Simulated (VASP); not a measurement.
# BaB2Ir2 (I4/mmm) in VASP: single point with LDA

Aim: the single point of BaB2Ir2 with LDA.

Program: VASP 6.6.1. These are calculated values, not measurements. Logs are shortened: lines on timing, memory, paths and dates and some standing lists are left out, and cuts for length are marked.

### 1 The cell of the first run

Symmetry: I4/mmm, No. 139, tetragonal system. Conventional cell: a = 3.984 Å, b = 3.984 Å, c = 11.449 Å, α = 90.00°, β = 90.00°, γ = 90.00°. Within 2.9 Å of Ir (site symmetry -4m2) lie 4 B at 2.14 Å and 4 Ir at 2.82 Å. Ba (site symmetry 4/mmm) has 8 Ir at 3.49 Å and 10 B at 3.50 to 3.65 Å and 4 Ba at 3.98 Å within 4.6 Å. B (site symmetry 4mm) has 4 Ir at 2.14 Å within 2.8 Å.

### 2 Single point, LDA

The input, INCAR:

```
SYSTEM = BaB2Ir2
PREC = Accurate
ENCUT = 560
EDIFF = 1E-6
ISMEAR = -1
SIGMA = 0.1
LREAL = .False.
LASPH = .True.
NELM = 120
ALGO = Normal
ISIF = 2
LWAVE = .False.
LCHARG = .False.
NBANDS = 33
GGA_COMPAT = .False.
```

The input, KPOINTS:

```
Automatic mesh
0
Gamma
  9 9 9
  0 0 0
```

The input, POSCAR:

```
BaB2Ir2
1.0
    0.0000000000      3.9843420000      0.0000000000
    3.9843420000      0.0000000000      0.0000000000
    1.9921710000      1.9921710000     -5.7246290000
Ir Ba B
2 1 2
Direct
    0.7500000000      0.2500000000      0.5000000000
    0.2500000000      0.7500000000      0.5000000000
    0.0000000000      0.0000000000      0.0000000000
    0.3190000000      0.3190000000      0.3620000000
    0.6810000000      0.6810000000      0.6380000000
```

Potentials or basis: VASP PAW LDA potentials, release 64 (Ir_sv_GW, Ba_sv, B).

Started as:

```
$ cat potpaw_LDA.64/Ir_sv_GW/POTCAR potpaw_LDA.64/Ba_sv/POTCAR potpaw_LDA.64/B/POTCAR > POTCAR
$ mpirun -np 1 vasp_std > vasp.out
```

OUTCAR:

```text
SYSTEM = BaB2Ir2
   PREC = Accurate
   ENCUT = 560
   EDIFF = 1E-6
   ISMEAR = -1
   LREAL = .False.
   LASPH = .True.
   NELM = 120
   ISIF = 2

 ion  position               nearest neighbor table
   1  0.750  0.250  0.500-   4 2.14   5 2.14   4 2.14   5 2.14   2 2.82   2 2.82   2 2.82   2 2.82
                             3 3.49   3 3.49   3 3.49   3 3.49
   2  0.250  0.750  0.500-   4 2.14   5 2.14   4 2.14   5 2.14   1 2.82   1 2.82   1 2.82   1 2.82
                             3 3.49   3 3.49   3 3.49   3 3.49
   3  0.000  0.000  0.000-   1 3.49   2 3.49   1 3.49   2 3.49   1 3.49   2 3.49   1 3.49   2 3.49

   4  0.319  0.319  0.362-   1 2.14   2 2.14   2 2.14   1 2.14
   5  0.681  0.681  0.638-   1 2.14   2 2.14   2 2.14   1 2.14

  LATTYP: Found a body centered tetragonal cell.
 ALAT       =     3.9843420000
 C/A-ratio  =     2.8735630626

  Lattice vectors:

 A1 = (  -1.9921710000,   1.9921710000,   5.7246290000)
 A2 = (   1.9921710000,  -1.9921710000,   5.7246290000)
 A3 = (   1.9921710000,   1.9921710000,  -5.7246290000)

Analysis of symmetry for initial positions (statically):
=====================================================================
 Subroutine PRICEL returns:
 Original cell was already a primitive cell.

 Routine SETGRP: Setting up the symmetry group for a
 body centered tetragonal supercell.

 Subroutine GETGRP returns: Found 16 space group operations
 (whereof 16 operations were pure point group operations)
 out of a pool of 16 trial point group operations.

The static configuration has the point symmetry D_4h.

Analysis of symmetry for dynamics (positions and initial velocities):
=====================================================================
 Subroutine PRICEL returns:
 Original cell was already a primitive cell.

 Routine SETGRP: Setting up the symmetry group for a
 body centered tetragonal supercell.

 Subroutine GETGRP returns: Found 16 space group operations
 (whereof 16 operations were pure point group operations)
 out of a pool of 16 trial point group operations.

The dynamic configuration has the point symmetry D_4h.

 Subroutine INISYM returns: Found 16 space group operations
 (whereof 16 operations are pure point group operations),
 and found     1 'primitive' translations

----------------------------------------------------------------------------------------

                                     Primitive cell
[... 96 lines left out ...]
   NELM   =    120;   NELMIN=  2; NELMDL= -5     # of ELM steps
   EDIFF  = 0.1E-05   stopping-criterion for ELM
   LREAL  =      F    real-space projection
   EDIFFG = 0.1E-04   stopping-criterion for IOM
   NSW    =      0    number of steps for IOM
   IBRION =     -1    ionic relax: 0-MD 1-quasi-New 2-CG
   NFREE  =      0    steps in history (QN), initial steepest desc. (CG)
   ISIF   =      2    stress and relaxation
   ISYM   =      2    0-nonsym 1-usesym 2-fastsym
   POTIM  = 0.5000    time-step for ionic-motion
   TEBEG  =    0.0;   TEEND  =   0.0 temperature during run
   PSTRESS=    0.0 pullay stress
   NELECT =      50.0000    total number of electrons
   NUPDOWN=      -1.0000    fix difference up-down
   EMIN   =  10.00;   EMAX   =-10.00  energy-range for DOS
   EFERMI =   0.00;   METHOD = LEGACY
   ISMEAR =    -1;   SIGMA  =   0.10  broadening in eV -4-tet -1-fermi 0-gaus
   EFERMI_NEDOS =   21; number of points for ismear=-14 and -15
   IALGO  =     38    algorithm
   IMIX   =      4    mixing-type and parameters
     AMIX     =   0.40;   BMIX     =  1.00
     AMIX_MAG =   1.60;   BMIX_MAG =  1.00
  volume/ion in A,a.u.               =      18.18       122.66
  Fermi-wavevector in a.u.,A,eV,Ry     =   1.341461  2.534993 24.483915  1.799517
  Thomas-Fermi vector in A             =   2.469693
   LORBIT       =      0    0 simple, 1 ext, 2 COOP (PROOUT), +10 PAW based schemes
   GGA     = CA    functional components
   LHFCALC =     F    Hartree Fock is set to
   AEXX    =    0.0000 exact exchange contribution
   IVDW    =     0    specifies the selected vdW correction
   LEPSILON=     F    determine dielectric tensor
   LRPA    =     F    only Hartree local field effects (RPA)
 non-spin polarized calculation
  energy-cutoff  :      560.00
  volume of cell :       90.88
 maximum number of plane-waves:      2762
   NGX = 15   NGY = 15   NGZ = 25

 number of electron      50.0000000 magnetization

 Free energy of the ion-electron system (eV)
  ---------------------------------------------------
  ext. energy  EPLUGINS =         0.00000000
  ---------------------------------------------------
  free energy    TOTEN  =       -41.23297001 eV

  energy without entropy =      -41.19284241  energy(sigma->0) =      -41.21290621

 E-fermi :   5.8216     XC(G=0): -11.1314

 val. band max:        5.7830996223   @ k =  -0.2222   0.4444   0.1111
 cond. band min:       5.8494618948   @ k =   0.0000   0.0000   0.1111
 fundamental gap:      0.0663622725
 Fermi energy:         5.8215806993

 k-point     1 :       0.0000    0.0000    0.0000
  band No.  band energies     occupation
      1     -86.2595      2.00000
      2     -86.2312      2.00000
      3     -43.6173      2.00000
      4     -43.6173      2.00000
      5     -43.3466      2.00000
      6     -43.3466      2.00000
[... 853 lines left out ...]
     32      11.3989      0.00000
     33      11.6418      0.00000

 [... further k-points ...]

------------------------ aborting loop because EDIFF is reached ----------------------------------------

  FORCE on cell =-STRESS in cart. coord.  units (eV):
  Direction    XX          YY          ZZ          XY          YZ          ZX
  --------------------------------------------------------------------------------------
  -------------------------------------------------------------------------------------
  Total       -6.8288405     -6.8288405     -3.2821492      0.0000000      0.0000000      0.0000000
  in kB     -120.3918213   -120.3918213    -57.8639846      0.0000000      0.0000000      0.0000000
  external PRESSURE =     -99.5492091 kB  Pullay stress =       0.0000000 kB

 VOLUME and BASIS-vectors are now :
 -----------------------------------------------------------------------------
  energy-cutoff  :      560.00
  volume of cell :       90.88
      direct lattice vectors                 reciprocal lattice vectors
     0.000000000  3.984342000  0.000000000     0.000000000  0.250982471  0.087341905
     3.984342000  0.000000000  0.000000000     0.250982471  0.000000000  0.087341905
     1.992171000  1.992171000 -5.724629000     0.000000000  0.000000000 -0.174683809

 POSITION                                       TOTAL-FORCE (eV/Angst)
 -----------------------------------------------------------------------------------
      1.99217      3.98434     -2.86231         0.000000      0.000000     -0.000000
      3.98434      1.99217     -2.86231        -0.000000      0.000000     -0.000000
      0.00000      0.00000      0.00000         0.000000     -0.000000     -0.000000
      1.99217      1.99217     -2.07232         0.000000     -0.000000     -0.577993
      3.98434      3.98434     -3.65231         0.000000     -0.000000      0.577993
 -----------------------------------------------------------------------------------
    total drift:                               -0.000000     -0.000000     -0.000000

  FREE ENERGIE OF THE ION-ELECTRON SYSTEM (eV)
  ---------------------------------------------------
  free  energy   TOTEN  =       -41.2329700098 eV

  energy  without entropy=      -41.1928424062  energy(sigma->0) =      -41.21290621
```

OSZICAR:

```text
N       E                     dE             d eps       ncg     rms          rms(c)
DAV:   1     0.460948515859E+03    0.46095E+03   -0.32395E+04  5518   0.157E+03
DAV:   2    -0.215249074513E+02   -0.48247E+03   -0.46490E+03  6049   0.428E+02
DAV:   3    -0.483107057042E+02   -0.26786E+02   -0.26078E+02  6692   0.915E+01
DAV:   4    -0.489259658257E+02   -0.61526E+00   -0.61143E+00  6491   0.125E+01
DAV:   5    -0.489380025596E+02   -0.12037E-01   -0.12013E-01  6720   0.161E+00    0.931E+01
DAV:   6    -0.431447872987E+02    0.57932E+01   -0.66339E+01  5875   0.350E+01    0.550E+01
DAV:   7    -0.420099426539E+02    0.11348E+01   -0.21450E+01  5778   0.227E+01    0.325E+01
DAV:   8    -0.412602218871E+02    0.74972E+00   -0.19618E+00  5935   0.734E+00    0.320E+00
DAV:   9    -0.412407225006E+02    0.19499E-01   -0.53179E-01  5916   0.322E+00    0.294E+00
DAV:  10    -0.412342221155E+02    0.65004E-02   -0.22069E-02  5827   0.797E-01    0.926E-01
DAV:  11    -0.412331001656E+02    0.11219E-02   -0.42553E-03  6122   0.298E-01    0.350E-01
DAV:  12    -0.412329706638E+02    0.12950E-03   -0.72058E-04  6108   0.121E-01    0.162E-01
DAV:  13    -0.412329709031E+02   -0.23930E-06   -0.39060E-05  5954   0.378E-02    0.677E-02
DAV:  14    -0.412329700098E+02    0.89335E-06   -0.59237E-06  5548   0.105E-02
   1 F= -.41232970E+02 E0= -.41212906E+02  d E =-.401276E-01
```

Wall time 92 s (1 thread of Intel Xeon 6975P-C (Granite Rapids), shared host); peak memory 0.37 GiB.

What came out:

- Free energy: -41.2330 eV
- Pressure: -10.0 GPa
- Largest force: 0.578 eV/Å
- Band gap on the k mesh: zero (bands 25 and 26 overlap by 0.67 eV)

Forces on the atoms (eV/Å):
```
Ir   0.000  0.000  0.000
Ir   0.000  0.000  0.000
Ba   0.000  0.000  0.000
B    0.000  0.000 -0.578
B    0.000  0.000  0.578
```

Stress tensor (GPa, compression positive):
```
-12.04   0.00   0.00
  0.00 -12.04   0.00
  0.00   0.00  -5.79
```

Levels at points of the mesh, in eV from the Fermi level:
| k point | band 21 | band 22 | band 23 | band 24 | band 25 | band 26 | band 27 | band 28 | band 29 | band 30 |
| --- | --- | --- | --- | --- | --- | --- | --- | --- | --- | --- |
| (0.00, 0.00, 0.00) | -2.73 | -1.75 | -0.93 | -0.25 | -0.25 | -0.06 | 0.76 | 0.94 | 4.13 | 4.69 |

Caveat: the stress differs along the axes, from -12 to -6 GPa; spin-orbit coupling is left out, which moves the levels of the heavy elements.

The gap in the log of VASP goes by the Fermi energy; the results here count the filled bands.